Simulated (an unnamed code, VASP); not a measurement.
WBr2Cl2 in VASP and in the unnamed code

```
W Br Cl
1.0
     2.38673   -7.54010    0.00000
     2.38673    7.54010    0.00000
     0.00000    0.00000    4.69833
W Br Cl
1 2 2
Direct
  0.00000 0.00000 0.00000
  0.16407 0.83593 0.00000
  0.83593 0.16407 0.00000
  0.00000 0.00000 0.50000
  0.50000 0.50000 0.00000
```

Alike in both runs: functional PBE; dispersion D3(BJ); k mesh 8 × 8 × 8; occupations gaussian, width 0.1 eV; no spin polarisation.

The unnamed code relaxed the structure, and its values are those at the end. VASP's run is a single point on that final structure, the one shown.

|  | VASP | unnamed code |
| --- | --- | --- |
| version | VASP 6.6.1 | unnamed code |
| potentials or method | VASP PAW PBE potentials, release 64 (W_sv, Br, Cl) | scalar-relativistic, plane waves, PAW |
| plane-wave cutoff (eV) | 520 | 420 |
| valence electrons in the cell | 42 | 42 |

```csv
,VASP,unnamed code,unnamed code less VASP
gap on the k mesh at the Fermi level (eV),none,none,-
pressure (GPa),0.0,0.0,-0.05
rms of the force components (eV/Å),0.005,0.001,-0.0047
```

A gap of «none» marks a metal or a gap that the smearing closes. The unnamed code's warnings: xc potential rough in thin density.

Spin-orbit coupling is off throughout.

Time and hardware:

|  | VASP | unnamed code |
| --- | --- | --- |
| wall time | not given | 5.7 min |
| run on | 1 core | 1 thread |
| processor | Intel Xeon Platinum 8488C (Sapphire Rapids) | Arm Neoverse N1 |
| launch command | `mpirun -np 1 vasp_std > vasp.out` | `dft run input.yaml --threads 1 --pin off --max-ram 2560MiB --backend cpu --events-out ev --progress --plain --runs-dir out` |

Each time is that of a single run on a shared host, so it is rough. The unnamed code's time covers its whole relaxation, of 6 steps. The unnamed code was a development build. These times show the scale of the cost.
